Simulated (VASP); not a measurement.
Write the native input for VASP 6.6.1 that does the following.

```yaml
Task: single point
Functional: PBE
Potentials_or_basis: VASP PAW PBE potentials, release 64 (Mn_pv, S)
Cutoff: 500 eV
k_mesh: 6 × 6 × 6
Occupations: gaussian, width 0.05 eV
Spin: collinear spin, ferromagnetic start
Starting_moments: "[5.01, 0.08] μB"
Hubbard_terms: Mn d U = 6.0 eV
Dipole_correction: no
Further_INCAR_settings: ALGO = Normal; EDIFF = 1e-06; NBANDS = 20
```

The structure of MnS lies in POSCAR:

```
MnS
1.0
    0.0000000000      2.6122498900      2.6122498900
    2.6122498900      0.0000000000      2.6122498900
    2.6122498900      2.6122498900      0.0000000000
Mn S
1 1
Direct
    0.0000000000      0.0000000000      0.0000000000
    0.5000000000      0.5000000000      0.5000000000
```

These files were run (other wordings do the same):

INCAR

```
SYSTEM = MnS
ALGO = Normal
EDIFF = 1E-6
ENCUT = 500
GGA = PE
GGA_COMPAT = .False.
ISIF = 2
ISMEAR = 0
ISPIN = 2
LASPH = .True.
LCHARG = .False.
LDAU = .True.
LDAUJ = 0 0
LDAUL = 2 -1
LDAUPRINT = 1
LDAUTYPE = 2
LDAUU = 6 0
LMAXMIX = 4
LORBIT = 11
LREAL = .False.
LWAVE = .False.
MAGMOM = 5.01 0.08
NBANDS = 20
NELM = 200
PREC = Accurate
SIGMA = 0.05
```

KPOINTS

```
k-points
0
Gamma
  6 6 6
  0 0 0
```

Potentials or basis: VASP PAW PBE potentials, release 64 (Mn_pv, S).

The run is started by

```console
$ cat potpaw_PBE.64/Mn_pv/POTCAR potpaw_PBE.64/S/POTCAR > POTCAR
$ mpirun -np 1 vasp_std > vasp.out
```

Results of the run:

```json
{
 "Pressure": "4.8 GPa",
 "Band gap on the k mesh": "1.26 eV (least direct gap 3.20 eV)",
 "Net moment": "5.00 μB per cell",
 "Site moments": "Mn +4.66; S +0.06 μB",
 "Valence electrons inside the program's atomic spheres": "Mn 11.28; S 3.79"
}
```

Caveat: the cell stands under pressure; a cell with one magnetic atom can't hold antiferromagnetic order, which such compounds often take.

Run time: 33 s on 1 thread of Intel Xeon 8481C (shared host), peak memory 0.17 GiB.
